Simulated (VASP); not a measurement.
# HC16 (a cell with a defect) in VASP: single point with PBE

Aim: the single point of HC16 (a cell with a defect) with PBE.

All numbers are computed with VASP 6.6.1; they aren't measurements. Logs are shortened: lines on timing, memory, paths and dates and some standing lists are left out, and cuts for length are marked.

## (1) The cell of the first run

The cell holds a defect, 17 atoms: a = 5.049 Å, b = 5.049 Å, c = 5.049 Å, α = 60.00°, β = 60.00°, γ = 60.00°.

## (2) Single point, PBE

Input file INCAR:

```
SYSTEM = HC16
ALGO = Normal
EDIFF = 1E-6
ENCUT = 520
GGA = PE
GGA_COMPAT = .False.
ISIF = 2
ISMEAR = 0
LASPH = .True.
LCHARG = .False.
LREAL = .False.
LWAVE = .False.
NBANDS = 46
NELECT = 64.0
NELM = 120
PREC = Accurate
SIGMA = 0.02
```

Input file KPOINTS:

```
k-points
0
Gamma
  3 3 3
  0 0 0
```

Input file POSCAR:

```
HC16
1.0
    0.0000000000      3.5700000000      3.5700000000
    3.5700000000      0.0000000000      3.5700000000
    3.5700000000      3.5700000000      0.0000000000
C H
16 1
Direct
    0.0097754902     -0.0042903361     -0.0114401961
    0.1313948179      0.1218079832      0.1148816527
    0.0110658263     -0.0058974790      0.4907210084
    0.1350413165      0.1195239496      0.6151556022
    0.0114578431      0.4975525210     -0.0132295518
    0.1351403361      0.6221775910      0.1123207283
    0.0134385154      0.4935043417      0.4865051821
    0.1321711485      0.6213016807      0.6142680672
    0.5039365546     -0.0003662465     -0.0069113445
    0.6357710084      0.1201183473      0.1131236695
    0.5088135854     -0.0089082633      0.4904172269
    0.6382935574      0.1038184874      0.6248747899
    0.5089543417      0.4973436975     -0.0165450980
    0.6390815126      0.6315456583      0.0956960784
    0.4980410364      0.5062631653      0.5015396359
    0.6400879552      0.6192170868      0.6119112045
    0.6216455182      0.3492289916      0.3366021008
```

Potentials or basis: VASP PAW PBE potentials, release 64 (C, H).

Launch:

```
$ cat potpaw_PBE.64/C/POTCAR potpaw_PBE.64/H/POTCAR > POTCAR
$ mpirun -np 1 vasp_std > vasp.out
```

OUTCAR:

```text
SYSTEM = HC16
   EDIFF = 1E-6
   ENCUT = 520
   GGA = PE
   ISIF = 2
   ISMEAR = 0
   LASPH = .True.
   LREAL = .False.
   NELECT = 64.0
   NELM = 120
   PREC = Accurate

 ion  position               nearest neighbor table
   1  0.010  0.996  0.989-   4 1.54   6 1.54  10 1.54   2 1.54
   2  0.131  0.122  0.115-   9 1.54   1 1.54   5 1.55   3 1.55
   3  0.011  0.994  0.491-   8 1.54  12 1.54   4 1.54   2 1.55
   4  0.135  0.120  0.615-   1 1.54  11 1.54   3 1.54   7 1.54
   5  0.011  0.498  0.987-   8 1.54  14 1.54   6 1.54   2 1.55
   6  0.135  0.622  0.112-   1 1.54  13 1.54   5 1.54   7 1.54
   7  0.013  0.494  0.487-  16 1.54   4 1.54   6 1.54   8 1.54
   8  0.132  0.621  0.614-  15 1.51   5 1.54   3 1.54   7 1.54
   9  0.504  1.000  0.993-  14 1.52  12 1.52  10 1.54   2 1.54
  10  0.636  0.120  0.113-   9 1.54   1 1.54  13 1.56  11 1.56
  11  0.509  0.991  0.490-  16 1.53   4 1.54  12 1.55  10 1.56
  12  0.638  0.104  0.625-  17 1.37   9 1.52   3 1.54  11 1.55  15 1.66
  13  0.509  0.497  0.983-  16 1.53   6 1.54  14 1.55  10 1.56
  14  0.639  0.632  0.096-  17 1.34   9 1.52   5 1.54  13 1.55  15 1.67
  15  0.498  0.506  0.502-  17 1.17  16 1.51   8 1.51  12 1.66  14 1.67
  16  0.640  0.619  0.612-  15 1.51  13 1.53  11 1.53   7 1.54
  17  0.622  0.349  0.337-  15 1.17  14 1.34  12 1.37

  LATTYP: Found a face centered cubic cell.
 ALAT       =     7.1400000000

  Lattice vectors:

 A1 = (   0.0000000000,   3.5700000000,   3.5700000000)
 A2 = (   3.5700000000,   0.0000000000,   3.5700000000)
 A3 = (   3.5700000000,   3.5700000000,   0.0000000000)

Analysis of symmetry for initial positions (statically):
=====================================================================
 Subroutine PRICEL returns:
 Original cell was already a primitive cell.

 Routine SETGRP: Setting up the symmetry group for a
 face centered cubic supercell.

 Subroutine GETGRP returns: Found  1 space group operations
 (whereof  1 operations were pure point group operations)
 out of a pool of 48 trial point group operations.

The static configuration has the point symmetry C_1 .

Analysis of symmetry for dynamics (positions and initial velocities):
=====================================================================
 Subroutine PRICEL returns:
 Original cell was already a primitive cell.

 Routine SETGRP: Setting up the symmetry group for a
 face centered cubic supercell.

 Subroutine GETGRP returns: Found  1 space group operations
 (whereof  1 operations were pure point group operations)
 out of a pool of 48 trial point group operations.

The dynamic configuration has the point symmetry C_1 .

 Subroutine INISYM returns: Found  1 space group operations
 (whereof  1 operations are pure point group operations),
 and found     1 'primitive' translations

----------------------------------------------------------------------------------------

                                     Primitive cell

  volume of cell :      90.9986

  direct lattice vectors                    reciprocal lattice vectors
     0.000000000  3.570000000  3.570000000    -0.140056022  0.140056022  0.140056022
     3.570000000  0.000000000  3.570000000     0.140056022 -0.140056022  0.140056022
     3.570000000  3.570000000  0.000000000     0.140056022  0.140056022 -0.140056022

  length of vectors
     5.048742418  5.048742418  5.048742418     0.242584147  0.242584147  0.242584147

  position of ions in fractional coordinates (direct lattice)
     0.009775490  0.995709664  0.988559804
     0.131394818  0.121807983  0.114881653
     0.011065826  0.994102521  0.490721008
     0.135041317  0.119523950  0.615155602
     0.011457843  0.497552521  0.986770448
     0.135140336  0.622177591  0.112320728
[... 9 lines left out ...]
     0.640087955  0.619217087  0.611911204
     0.621645518  0.349228992  0.336602101

  ion indices of the primitive-cell ions
   primitive index   ion index
                 1           1
                 2           2
                 3           3
                 4           4
                 5           5
                 6           6
[... 9 lines left out ...]
                16          16
                17          17

----------------------------------------------------------------------------------------

 KPOINTS: k-points

Automatic generation of k-mesh.
 Grid dimensions read from file:
 generate k-points for:    3    3    3

 Generating k-lattice:

  Cartesian coordinates                     Fractional coordinates (reciprocal lattice)
    -0.046685341  0.046685341  0.046685341     0.333333333  0.000000000  0.000000000
     0.046685341 -0.046685341  0.046685341     0.000000000  0.333333333  0.000000000
     0.046685341  0.046685341 -0.046685341     0.000000000  0.000000000  0.333333333

  Length of vectors
     0.080861382  0.080861382  0.080861382

  Shift w.r.t. Gamma in fractional coordinates (k-lattice)
     0.000000000  0.000000000  0.000000000

 Subroutine IBZKPT returns following result:
 ===========================================

 Found     14 irreducible k-points:

 Following reciprocal coordinates:
            Coordinates               Weight
  0.000000  0.000000  0.000000      1.000000
  0.333333  0.000000  0.000000      2.000000
  0.000000  0.333333  0.000000      2.000000
  0.000000  0.000000  0.333333      2.000000
  0.333333  0.333333  0.333333      2.000000
  0.333333  0.333333  0.000000      2.000000
  0.000000  0.333333  0.333333      2.000000
  0.333333  0.000000  0.333333      2.000000
 -0.333333  0.333333  0.000000      2.000000
  0.000000 -0.333333  0.333333      2.000000
  0.333333  0.000000 -0.333333      2.000000
  0.333333  0.333333 -0.333333      2.000000
 -0.333333  0.333333 -0.333333      2.000000
  0.333333 -0.333333 -0.333333      2.000000
   k-points           NKPTS =     14   k-points in BZ     NKDIM =     14   number of bands    NBANDS=     46
   number of dos      NEDOS =    301   number of ions     NIONS =     17
   total plane-waves  NPLWV =  64000
   dimension x,y,z NGX =    40 NGY =   40 NGZ =   40
   dimension x,y,z NGXF=    80 NGYF=   80 NGZF=   80
   ions per type =              16   1
   NGX,Y,Z   is equivalent  to a cutoff of  13.17, 13.17, 13.17 a.u.
   NGXF,Y,Z  is equivalent  to a cutoff of  26.34, 26.34, 26.34 a.u.
 SYSTEM =  HC16
   PREC   = accura    normal or accurate (medium, high low for compatibility)
   ISTART =      0    job   : 0-new  1-cont  2-samecut
   ICHARG =      2    charge: 1-file 2-atom 10-const
   ISPIN  =      1    spin polarized calculation?
   LNONCOLLINEAR =      F non collinear calculations
   LSORBIT =      F    spin-orbit coupling
   LASPH  =      T    aspherical Exc in radial PAW
   ENCUT  =  520.0 eV  38.22 Ry    6.18 a.u.   9.39  9.39  9.39*2*pi/ulx,y,z
   NELM   =    120;   NELMIN=  2; NELMDL= -5     # of ELM steps
   EDIFF  = 0.1E-05   stopping-criterion for ELM
   LREAL  =      F    real-space projection
   EDIFFG = 0.1E-04   stopping-criterion for IOM
   NSW    =      0    number of steps for IOM
   IBRION =     -1    ionic relax: 0-MD 1-quasi-New 2-CG
   NFREE  =      0    steps in history (QN), initial steepest desc. (CG)
   ISIF   =      2    stress and relaxation
   ISYM   =      2    0-nonsym 1-usesym 2-fastsym
   POTIM  = 0.5000    time-step for ionic-motion
   TEBEG  =    0.0;   TEEND  =   0.0 temperature during run
   PSTRESS=    0.0 pullay stress
   NELECT =      64.0000    total number of electrons
   NUPDOWN=      -1.0000    fix difference up-down
   EMIN   =  10.00;   EMAX   =-10.00  energy-range for DOS
   EFERMI =   0.00;   METHOD = LEGACY
   ISMEAR =     0;   SIGMA  =   0.02  broadening in eV -4-tet -1-fermi 0-gaus
   EFERMI_NEDOS =   21; number of points for ismear=-14 and -15
   IALGO  =     38    algorithm
   IMIX   =      4    mixing-type and parameters
     AMIX     =   0.40;   BMIX     =  1.00
     AMIX_MAG =   1.60;   BMIX_MAG =  1.00
  volume/ion in A,a.u.               =       5.35        36.12
  Fermi-wavevector in a.u.,A,eV,Ry     =   1.455872  2.751200 28.838420  2.119564
  Thomas-Fermi vector in A             =   2.572856
   LORBIT       =      0    0 simple, 1 ext, 2 COOP (PROOUT), +10 PAW based schemes
   GGA     = PE    functional components
   LHFCALC =     F    Hartree Fock is set to
   AEXX    =    0.0000 exact exchange contribution
   IVDW    =     0    specifies the selected vdW correction
   LEPSILON=     F    determine dielectric tensor
   LRPA    =     F    only Hartree local field effects (RPA)
 non-spin polarized calculation
 Gauss-broadening in eV      SIGMA  =   0.02
  energy-cutoff  :      520.00
  volume of cell :       91.00
 maximum number of plane-waves:      2453
 NGX is ok and might be reduce to    40

 number of electron      64.0000001 magnetization

 Free energy of the ion-electron system (eV)
  ---------------------------------------------------
  ext. energy  EPLUGINS =         0.00000000
  ---------------------------------------------------
  free energy    TOTEN  =      -155.18064081 eV

  energy without entropy =     -155.18064081  energy(sigma->0) =     -155.18064081

 E-fermi :  10.1473     XC(G=0): -13.2470

 val. band max:        9.9622587890   @ k =   0.0000   0.0000   0.0000
 cond. band min:      12.6119159286   @ k =   0.0000   0.0000   0.0000
 fundamental gap:      2.6496571396
 Fermi energy:        10.1473357498

 k-point     1 :       0.0000    0.0000    0.0000
  band No.  band energies     occupation
      1     -11.9943      2.00000
      2      -6.9878      2.00000
      3      -5.9518      2.00000
      4      -5.9326      2.00000
      5      -5.8499      2.00000
      6      -4.7967      2.00000
[... 36 lines left out ...]
     43      17.6648      0.00000
     44      17.7132      0.00000

 k-point     2 :       0.3333    0.0000    0.0000
  band No.  band energies     occupation
      1     -11.3057      2.00000
      2      -8.8914      2.00000
      3      -6.6268      2.00000
      4      -6.0071      2.00000
      5      -5.9691      2.00000
      6      -5.3158      2.00000
[... 556 lines left out ...]
 k-point    14 :       0.3333   -0.3333   -0.3333
  band No.  band energies     occupation
      1     -10.4003      2.00000
      2      -9.0297      2.00000
      3      -8.8362      2.00000
      4      -7.0840      2.00000
      5      -6.7131      2.00000
      6      -4.5061      2.00000
[... 36 lines left out ...]
     43      19.2442      0.00000
     44      19.3124      0.00000
 [bands above 44 left out]

------------------------ aborting loop because EDIFF is reached ----------------------------------------

  FORCE on cell =-STRESS in cart. coord.  units (eV):
  Direction    XX          YY          ZZ          XY          YZ          ZX
  --------------------------------------------------------------------------------------
  -------------------------------------------------------------------------------------
  Total       -6.7129226     -6.4754935     -6.4945508      0.3094662     -1.8271529     -0.0228869
  in kB     -118.1918622   -114.0115393   -114.3470734      5.4486528    -32.1699824     -0.4029601
  external PRESSURE =    -115.5168250 kB  Pullay stress =       0.0000000 kB

 VOLUME and BASIS-vectors are now :
 -----------------------------------------------------------------------------
  energy-cutoff  :      520.00
  volume of cell :       91.00
      direct lattice vectors                 reciprocal lattice vectors
     0.000000000  3.570000000  3.570000000    -0.140056022  0.140056022  0.140056022
     3.570000000  0.000000000  3.570000000     0.140056022 -0.140056022  0.140056022
     3.570000000  3.570000000  0.000000000     0.140056022  0.140056022 -0.140056022

 POSITION                                       TOTAL-FORCE (eV/Angst)
 -----------------------------------------------------------------------------------
      7.08384      3.56406      3.58958        -0.012786     -0.000962     -0.020887
      0.84498      0.87921      0.90393         0.011782      0.022739      0.002135
      5.30082      1.79138      3.58845         0.001988      0.012068      0.014865
      2.62281      2.67820      0.90880        -0.024638     -0.012192     -0.010963
      5.29903      3.56367      1.81717         0.015717      0.018189      0.013260
      2.62216      0.88344      2.70362        -0.000365     -0.009570     -0.009616
[... 9 lines left out ...]
      4.39513      4.46964      4.49572        -0.016949     -0.024255      0.004755
      2.44842      3.42094      3.46602        -0.016579     -0.014329      0.035814
 -----------------------------------------------------------------------------------
    total drift:                               -0.000030     -0.000051     -0.000008

  FREE ENERGIE OF THE ION-ELECTRON SYSTEM (eV)
  ---------------------------------------------------
  free  energy   TOTEN  =      -155.1806408059 eV

  energy  without entropy=     -155.1806408059  energy(sigma->0) =     -155.18064081
```

Run time: 87 s. Hardware: 1 thread of Intel Xeon (Emerald Rapids), shared host; peak memory 0.25 GiB.

What came out:

```
Free energy   : -155.1806 eV
Largest force : 0.042 eV/Å
```

Forces on the atoms (eV/Å):
```
C   -0.013 -0.001 -0.021
C    0.012  0.023  0.002
C    0.002  0.012  0.015
C   -0.025 -0.012 -0.011
C    0.016  0.018  0.013
C    0.000 -0.010 -0.010
C   -0.011 -0.020 -0.001
C    0.010 -0.006  0.021
C    0.018  0.022  0.000
C   -0.008 -0.003 -0.021
C   -0.014 -0.010 -0.008
C    0.021 -0.003  0.010
C   -0.001 -0.011 -0.016
C    0.012  0.007  0.000
C    0.016  0.031 -0.013
C   -0.017 -0.024  0.005
H   -0.017 -0.014  0.036
```

Caveat: the k points lie up to 0.51 Å⁻¹ apart; the cell carries a net charge on a neutralising background, which shifts energy and pressure; the cell is charged against a uniform background, so pressure and absolute levels hang on convention.
